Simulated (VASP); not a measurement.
A run of VASP 6.6.1:

The input INCAR:

```
SYSTEM = InBi
  PREC = Accurate
  ENCUT = 520
  EDIFF = 1E-8
  ISMEAR = -1
  SIGMA = 0.05
  LREAL = .FALSE.
  LASPH = .TRUE.
  NELM = 100
  ALGO = Normal
  ISIF = 2
  LWAVE = .FALSE.
  LCHARG = .FALSE.
  GGA = PS
  LEFG = .TRUE.
  NBANDS = 21
```

The input KPOINTS:

```
regular mesh
0
G
  8 8 8
  0 0 0
```

The input POSCAR:

```
InBi
1.0
    0.0000000000      3.3835383100      3.3835383100
    3.3835383100      0.0000000000      3.3835383100
    3.3835383100      3.3835383100      0.0000000000
In Bi
1 1
Direct
   -0.0375000000     -0.0375000000     -0.0375000000
    0.7875000000      0.7875000000      0.7875000000
```

Potentials or basis: VASP PAW PBE potentials, release 64 (In_d, Bi_d).

The run is started by

```sh
$ cat potpaw_PBE.64/In_d/POTCAR potpaw_PBE.64/Bi_d/POTCAR > POTCAR
$ mpirun -np 1 vasp_std > vasp.out
```

Hardware: 1 thread of AMD EPYC 9R45 (Zen 5), on a shared host.

Question: Estimate the wall time of this run.

Answer: Wall time 74 s on 1 thread of AMD EPYC 9R45 (Zen 5) (shared host), peak memory 0.23 GiB. Counts: scf iterations 17, k points 65.
